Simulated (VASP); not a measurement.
# Ti11B24 (a cell with a defect) in VASP: notebook, part 2 of 2

VASP 6.6.1.

### 4 Single point, PBEsol

INCAR reads:

```
PREC = Accurate ; ENCUT = 420
EDIFF = 1E-6 ; ISMEAR = 1
SIGMA = 0.1 ; LREAL = Auto
LASPH = True ; NELM = 120
ALGO = Normal ; ISIF = 2
LWAVE = False ; LCHARG = False
GGA = PS ; NBANDS = 125
GGA_COMPAT = False
```

KPOINTS reads:

```
Automatic mesh
0
Gamma
  3 2 2
```

POSCAR reads:

```
Ti11B24
1.0
    6.0635047200      0.0000000600      0.0000000000
   -4.5476286100      7.8767236400      0.0000000000
    0.0000000000      0.0000000000      6.4483601600
Ti B
11 24
Direct
    0.0018425300      0.0017121600     -0.0004342000
   -0.4968028100     -0.3313479600      0.4995501700
    0.0050740700      0.3365389800     -0.0004473300
    0.0011024700      0.3323880600      0.4995591600
   -0.0012371400      0.6670310700     -0.0003428000
    0.0026185700      0.6710917000      0.4995310300
    0.5018865200      0.0017397700     -0.0004719000
    0.5018572900      0.0017476100      0.4995826100
    0.4989183700      0.3338274700     -0.0004193700
    0.5005777000      0.3348236600      0.4995365500
    0.5048288800      0.6696525300     -0.0004197700
    0.1676105700      0.2226586900      0.2507790500
    0.3342749400      0.1123261400      0.2500277700
    0.1677086700      0.2227236900      0.7484432200
    0.3342541800      0.1123716300      0.7493945100
    0.1688563200      0.5577143100      0.2500485200
    0.3350595900      0.4456460400      0.2492126100
    0.1687773300      0.5576815100      0.7489834200
    0.3350952400      0.4456839100      0.7499049200
    0.1681661100      0.8914749900      0.2500417500
    0.3362391300      0.7805225500      0.2491433200
    0.1681766400      0.8914858500      0.7491883300
    0.3362305600      0.7804811600      0.7500392200
    0.6676669700      0.2229695800      0.2491055200
    0.8356936100      0.1119891000      0.2499017000
    0.6677312000      0.2230402800      0.7499766900
    0.8357044900      0.1120099200      0.7493026000
    0.6686344800      0.5577805700      0.2492146800
    0.8349945000      0.4458171400      0.2501047300
    0.6686857200      0.5577977000      0.7498816400
    0.8349337100      0.4458585000      0.7491282500
    0.6697087500      0.8912245300      0.2498613100
    0.8363370900      0.7808115700      0.2507619700
    0.6697237200      0.8912038200      0.7491944200
    0.8363416200      0.7807910600      0.7483096400
```

Run with:

```console
cat potpaw_PBE.64/Ti_sv/POTCAR potpaw_PBE.64/B/POTCAR > POTCAR
mpirun -np 1 vasp_std > vasp.out
```

Wall time 11 min (1 thread of Oxide Virtual Turin-like, shared host); peak memory 0.38 GiB.

Results (log left out):

```
Free energy            : -294.7332 eV
Pressure               : -5.9 GPa
Largest force          : 0.052 eV/Å
Band gap on the k mesh : zero (bands 102 and 103 overlap by 0.02 eV)
```

Forces on the atoms (eV/Å):
```
Ti   0.007  0.004  0.001
Ti  -0.008 -0.032  0.001
Ti   0.006 -0.006  0.001
Ti  -0.014  0.024  0.000
Ti  -0.001 -0.004 -0.009
Ti   0.024 -0.020  0.004
Ti   0.003  0.000  0.005
Ti   0.006  0.001  0.001
Ti  -0.002 -0.011  0.002
Ti   0.014  0.034  0.005
Ti   0.010  0.015 -0.002
B    0.002  0.040 -0.019
B    0.018  0.010 -0.034
B   -0.007  0.035  0.017
B    0.030  0.008  0.018
B    0.004 -0.001 -0.011
B   -0.002 -0.009 -0.003
B    0.007  0.004  0.019
B   -0.002 -0.011  0.003
B    0.045 -0.007 -0.026
B   -0.008 -0.002  0.012
B    0.045 -0.011  0.022
B   -0.012  0.003 -0.015
B    0.007  0.006  0.014
B   -0.044  0.017 -0.018
B    0.002 -0.003 -0.008
B   -0.042  0.018  0.015
B    0.006  0.016 -0.002
B   -0.005 -0.006 -0.015
B   -0.001  0.017  0.005
B    0.005 -0.009  0.008
B   -0.026 -0.023 -0.024
B   -0.020 -0.041 -0.018
B   -0.027 -0.019  0.028
B   -0.020 -0.036  0.022
```

Stress tensor (GPa, compression positive):
```
-5.18  0.05  0.00
 0.05 -4.17  0.00
 0.00  0.00 -8.37
```

Levels at points of the mesh, in eV from the Fermi level:
| k point | band 100 | band 101 | band 102 | band 103 | band 104 | band 105 |
| --- | --- | --- | --- | --- | --- | --- |
| (0.00, 0.00, 0.00) | -0.16 | -0.14 | -0.13 | 0.08 | 0.17 | 0.26 |
| (0.00, 0.50, 0.00) | -0.90 | -0.36 | -0.16 | 0.09 | 0.24 | 0.56 |
| (0.00, 0.00, 0.50) | -1.19 | -0.60 | -0.26 | 0.61 | 0.76 | 0.78 |
| (0.00, 0.50, 0.50) | -0.92 | -0.42 | -0.39 | 0.15 | 0.57 | 0.93 |

Caveat: the k points lie up to 0.49 Å⁻¹ apart; the PAW data sets were made with another functional, which shifts forces and pressure a little.

### 5 Single point, PBE

INCAR reads:

```
SYSTEM = Ti11B24
PREC = Accurate
ENCUT = 420
EDIFF = 1E-6
ISMEAR = 1
SIGMA = 0.1
LREAL = Auto
LASPH = .True.
NELM = 120
ALGO = Normal
ISIF = 2
LWAVE = .False.
LCHARG = .True.
GGA = PE
LELF = .True.
LVHAR = .True.
NBANDS = 125
GGA_COMPAT = .False.
```

KPOINTS reads:

```
regular mesh
0
Gamma
  3 2 2
  0 0 0
```

POSCAR reads:

```
Ti11B24
1.0
    6.0635047200      0.0000000600      0.0000000000
   -4.5476286100      7.8767236400      0.0000000000
    0.0000000000      0.0000000000      6.4483601600
Ti B
11 24
Direct
   -0.0019621364     -0.0005144271     -0.0004070802
   -0.0001324944      0.0006870877      0.4995980249
    0.0041946723      0.3355589355     -0.0003886259
    0.0024125312      0.3343640224      0.4995925972
    0.0011127998      0.6675236101     -0.0004044439
    0.0010793869      0.6675168814      0.4995894956
    0.5041949948      0.0021997687     -0.0003937435
    0.5003793779     -0.0017697752      0.4995912015
    0.4980284052      0.3328371148     -0.0004027381
    0.5018841381      0.3368333194      0.4995907363
    0.5011327364      0.6675445541     -0.0004097166
    0.1679859031      0.2236660914      0.2491572989
    0.3341690016      0.1115518355      0.2499024496
    0.1679790667      0.2236686306      0.7500489861
    0.3341667388      0.1115547555      0.7492701834
    0.1688629288      0.5570107814      0.2500756720
    0.3354701851      0.4465877109      0.2510534399
    0.1688546854      0.5569927536      0.7491262709
    0.3354410902      0.4465665092      0.7481325299
    0.1669103332      0.8888242510      0.2491836622
    0.3347192307      0.7777276771      0.2500987786
    0.1668952657      0.8888195537      0.7499880404
    0.3347045222      0.7777298354      0.7490854853
    0.6680833990      0.2234847940      0.2498847707
    0.8342629913      0.1113619050      0.2491557481
    0.6680831320      0.2234837783      0.7492915842
    0.8342584040      0.1113597468      0.7500466599
    0.6675384383      0.5573239789      0.2501305696
    0.8353531399      0.4462162329      0.2491884696
    0.6675223061      0.5573095059      0.7490789720
    0.8353430064      0.4462097581      0.7499725326
    0.6667885121      0.8884536617      0.2510816641
    0.8333775998      0.7780270364      0.2500482231
    0.6667700833      0.8884499799      0.7480901935
    0.8333805757      0.7780402398      0.7491102978
```

Potentials or basis: VASP PAW PBE potentials, release 64 (Ti_sv, B).

Run with:

```console
cat potpaw_PBE.64/Ti_sv/POTCAR potpaw_PBE.64/B/POTCAR > POTCAR
mpirun -np 1 vasp_std > vasp.out
```

OUTCAR:

```text
SYSTEM = Ti11B24
   PREC = Accurate
   ENCUT = 420
   EDIFF = 1E-6
   ISMEAR = 1
   LREAL = Auto
   LASPH = .True.
   NELM = 120
   ISIF = 2
   GGA = PE

 ion  position               nearest neighbor table
   1  0.998  0.999  1.000-  27 2.37  25 2.37  33 2.38  35 2.38  32 2.38  34 2.38  20 2.38  22 2.38
                            14 2.39  12 2.39  13 2.39  15 2.39
   2  1.000  0.001  0.500-  34 2.37  32 2.37  25 2.37  27 2.37  35 2.38  33 2.38  15 2.38  13 2.38
                            12 2.39  14 2.39  22 2.39  20 2.39
   3  0.004  0.336  1.000-  12 2.37  14 2.37  18 2.38  16 2.38  17 2.38  19 2.38  29 2.38  31 2.38
                            25 2.39  27 2.39  24 2.39  26 2.39
   4  0.002  0.334  0.500-  19 2.37  17 2.37  12 2.37  14 2.37  18 2.38  16 2.38  26 2.38  24 2.38
                            25 2.39  27 2.39  31 2.39  29 2.39
   5  0.001  0.668  1.000-  20 2.37  22 2.37  29 2.37  31 2.37  33 2.38  35 2.38  16 2.38  18 2.38
                            23 2.38  30 2.38  21 2.38  28 2.38
   6  0.001  0.668  0.500-  31 2.38  29 2.38  22 2.38  20 2.38  28 2.38  35 2.38  33 2.38  30 2.38
                            16 2.38  18 2.38  23 2.38  21 2.38
   7  0.504  0.002  1.000-  25 2.37  27 2.37  24 2.38  26 2.38  13 2.38  15 2.38  32 2.39  34 2.39
                            20 2.39  22 2.39  21 2.39  23 2.39
   8  0.500  0.998  0.500-  34 2.36  32 2.36  23 2.37  21 2.37  20 2.38  22 2.38  25 2.38  27 2.38
[... 1251 lines left out ...]
    114      10.9202     -0.00000
 [bands above 114 left out]

------------------------ aborting loop because EDIFF is reached ----------------------------------------

  FORCE on cell =-STRESS in cart. coord.  units (eV):
  Direction    XX          YY          ZZ          XY          YZ          ZX
  --------------------------------------------------------------------------------------
  -------------------------------------------------------------------------------------
  Total       -1.9249908      0.0178966     -4.4245615      0.0672418     -0.0011175     -0.0007368
  in kB      -10.0143004      0.0931029    -23.0177148      0.3498095     -0.0058135     -0.0038330
  external PRESSURE =     -10.9796374 kB  Pullay stress =       0.0000000 kB

 VOLUME and BASIS-vectors are now :
 -----------------------------------------------------------------------------
  energy-cutoff  :      420.00
  volume of cell :      307.98
      direct lattice vectors                 reciprocal lattice vectors
     6.063504720  0.000000060  0.000000000     0.164921121  0.095217255  0.000000000
    -4.547628610  7.876723640  0.000000000    -0.000000001  0.126956339  0.000000000
     0.000000000  0.000000000  6.448360160     0.000000000  0.000000000  0.155078187

 POSITION                                       TOTAL-FORCE (eV/Angst)
 -----------------------------------------------------------------------------------
      1.50632      7.87267      6.44574        -0.000084      0.001950      0.000437
      6.05958      0.00541      3.22159        -0.001514     -0.003580     -0.001110
     -1.50056      2.64311      6.44585        -0.000132     -0.003069     -0.001497
     -1.50594      2.63369      3.22155        -0.001695      0.002709      0.000369
     -3.02890      5.25790      6.44575         0.001736     -0.000770     -0.001229
     -3.02907      5.25785      3.22153         0.003595      0.000218      0.000125
[... 27 lines left out ...]
      0.00262      6.99807      4.82395         0.002878     -0.011742      0.001802
      1.51497      6.12841      4.83053        -0.007508      0.006579     -0.003473
 -----------------------------------------------------------------------------------
    total drift:                               -0.001137     -0.003744     -0.001169

  FREE ENERGIE OF THE ION-ELECTRON SYSTEM (eV)
  ---------------------------------------------------
  free  energy   TOTEN  =      -279.4850783377 eV

  energy  without entropy=     -279.4857379249  energy(sigma->0) =     -279.48529820
```

OSZICAR:

```text
N       E                     dE             d eps       ncg     rms          rms(c)
DAV:   1     0.256761651071E+04    0.25676E+04   -0.81634E+04  2000   0.165E+03
DAV:   2     0.123237497825E+03   -0.24444E+04   -0.23557E+04  2000   0.549E+02
DAV:   3    -0.294772620789E+03   -0.41801E+03   -0.40652E+03  2762   0.202E+02
[... 11 lines left out ...]
DAV:  15    -0.279485058701E+03    0.11318E-06   -0.39818E-04  2520   0.110E-01    0.187E-02
DAV:  16    -0.279485076701E+03   -0.18001E-04   -0.10390E-04  2744   0.554E-02    0.150E-02
DAV:  17    -0.279485076366E+03    0.33544E-06   -0.20620E-05  2728   0.323E-02    0.879E-03
DAV:  18    -0.279485077591E+03   -0.12252E-05   -0.86432E-06  2472   0.125E-02    0.208E-03
DAV:  19    -0.279485078338E+03   -0.74673E-06   -0.62855E-07  1360   0.485E-03
   1 F= -.27948508E+03 E0= -.27948530E+03  d E =0.659587E-03
```

stdout:

```text
POSCAR found type information on POSCAR TiB
 POSCAR found :  2 types and      35 ions
 scaLAPACK will be used
 LDA part: xc-table for (Slater+PW92), standard interpolation
 -----------------------------------------------------------------------------
|                                                                             |
|           W    W    AA    RRRRR   N    N  II  N    N   GGGG   !!!           |
|           W    W   A  A   R    R  NN   N  II  NN   N  G    G  !!!           |
|           W    W  A    A  R    R  N N  N  II  N N  N  G       !!!           |
|           W WW W  AAAAAA  RRRRR   N  N N  II  N  N N  G  GGG   !            |
|           WW  WW  A    A  R   R   N   NN  II  N   NN  G    G                |
|           W    W  A    A  R    R  N    N  II  N    N   GGGG   !!!           |
|                                                                             |
|     Your reciprocal lattice and k-lattice belong to different lattice       |
|     classes:                                                                |
|                                                                             |
|        The reciprocal lattice is simple monoclinic,                         |
|        whereas your k-lattice is hexagonal.                                 |
|                                                                             |
|     Results are often still useful ...                                      |
|                                                                             |
 -----------------------------------------------------------------------------

 POSCAR, INCAR and KPOINTS ok, starting setup
 FFT: planning ... GRIDC
 FFT: planning ... GRID_SOFT
 FFT: planning ... GRID
 WAVECAR not read
 entering main loop
```

It took 16 min on 1 thread of Oxide Virtual Turin-like, shared host; peak memory 0.39 GiB.

Results:

```yaml
Free_energy: -279.4851 eV
Pressure: -1.1 GPa
Largest_force: 0.014 eV/Å
Band_gap_on_the_k_mesh: zero (bands 102 and 103 overlap by 0.02 eV)
```

Forces in eV/Å, atoms in the order of the input:
```
Ti   0.000  0.002  0.000
Ti  -0.002 -0.004 -0.001
Ti   0.000 -0.003 -0.001
Ti  -0.002  0.003  0.000
Ti   0.002 -0.001 -0.001
Ti   0.004  0.000  0.000
Ti   0.003  0.000 -0.002
Ti   0.000 -0.001  0.000
Ti   0.001  0.000 -0.001
Ti   0.001 -0.002  0.000
Ti   0.000 -0.003 -0.001
B    0.002 -0.008  0.001
B   -0.003  0.010  0.000
B    0.002 -0.010 -0.002
B   -0.003  0.009  0.001
B    0.008 -0.008  0.003
B   -0.003  0.012  0.001
B    0.007 -0.005 -0.004
B   -0.002  0.014  0.000
B    0.001 -0.008  0.001
B    0.002  0.008  0.004
B    0.002 -0.007  0.000
B    0.004  0.007 -0.004
B    0.003 -0.009  0.002
B   -0.002  0.010  0.000
B    0.003 -0.009  0.000
B   -0.003  0.010 -0.001
B   -0.004 -0.010  0.002
B   -0.004  0.008  0.001
B   -0.004 -0.008 -0.003
B   -0.003  0.008  0.001
B    0.002 -0.012 -0.001
B   -0.007  0.010  0.005
B    0.003 -0.012  0.002
B   -0.008  0.007 -0.003
```

Caveat: the k points lie up to 0.49 Å⁻¹ apart.

### 6 Overview

```tsv
level	cell	gap on the mesh (eV)	pressure (GPa)	largest force (eV/Å)
PBEsol	as given, atomic positions A	none	-5.9	0.05
PBEsol	as given, atomic positions B	none	-1.3	0.10
PBEsol	as given, atomic positions C	none	-5.9	0.05
PBE	as given, atomic positions A	none	-1.1	0.01
```

Alike in all rows: task single point; potentials or basis VASP PAW PBE potentials, release 64 (Ti_sv, B); no spin polarisation; k mesh 3 × 2 × 2; cutoff (eV) 420; smearing methfessel-paxton 0.1 eV.

Caveats: all runs use coarse meshes; the PAW data sets were made with another functional, which shifts forces and pressure a little (at least some runs).

Total energies depend on the potentials used, so only differences within one code and one set of settings carry meaning.
